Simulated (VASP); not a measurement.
Wanted: the native input for a VASP 6.6.1 run.

```
Task                   : single point
Functional             : r2SCAN
Potentials or basis    : VASP PAW PBE potentials, release 64 (Al, Cu)
Cutoff                 : 520 eV
k mesh                 : 7 × 7 × 7
Occupations            : fermi-dirac, width 0.1 eV
Spin                   : no spin polarisation
Dipole correction      : no
Further INCAR settings : ALGO = Normal; EDIFF = 1e-06; NBANDS = 26
```

AlCu3:

```
CELL_PARAMETERS angstrom
4.08685 0.00000 0.00000
2.04342 3.53931 0.00000
2.04342 1.17977 3.33690
ATOMIC_POSITIONS crystal
Al 0.00000 0.00000 0.00000
Cu 0.50000 0.50000 0.50000
Cu 0.25000 0.25000 0.25000
Cu 0.75000 0.75000 0.75000
```

These files were run (other wordings do the same):

POSCAR

```
AlCu3
1.0
    4.0868477295      0.0000000000      0.0000000000
    2.0434238648      3.5393139552      0.0000000000
    2.0434238648      1.1797713184      3.3368971979
Al Cu
1 3
Direct
    0.0000000000      0.0000000000      0.0000000000
    0.5000000000      0.5000000000      0.5000000000
    0.2500000000      0.2500000000      0.2500000000
    0.7500000000      0.7500000000      0.7500000000
```

INCAR.step1

```
  PREC = Accurate
  ENCUT = 520
  ISMEAR = -1
  SIGMA = 0.1
  LREAL = F
  LASPH = T
  NELM = 100
  NBANDS = 26
  GGA = PE
  ALGO = Normal
  EDIFF = 1E-4
  LWAVE = T
  LCHARG = F
```

INCAR.step2

```
  PREC = Accurate
  ENCUT = 520
  EDIFF = 1E-6
  ISMEAR = -1
  SIGMA = 0.1
  LREAL = F
  LASPH = T
  NELM = 100
  ALGO = Normal
  ISIF = 2
  LWAVE = F
  LCHARG = T
  METAGGA = R2SCAN
  LMIXTAU = T
  LELF = T
  LVHAR = T
  NBANDS = 26
  ISTART = 1
```

KPOINTS

```
regular mesh
0
Gamma
  7 7 7
```

Potentials or basis: VASP PAW PBE potentials, release 64 (Al, Cu).

Launch:

```console
$ cat potpaw_PBE.64/Al/POTCAR potpaw_PBE.64/Cu/POTCAR > POTCAR
$ cp INCAR.step1 INCAR
$ mpirun -np 1 vasp_std > vasp.out
$ cp INCAR.step2 INCAR
$ mpirun -np 1 vasp_std > vasp.out
```

It gave:

The pressure is 0.3 GPa and the band gap on the k mesh is zero (bands 18 and 19 overlap by 5.62 eV).

Caveat: the PAW data sets were made with another functional, which shifts forces and pressure a little.

It took 88 s on 1 thread of Intel(R) Xeon(R) 6975P-C (Granite Rapids) (shared host), peak memory 0.17 GiB.
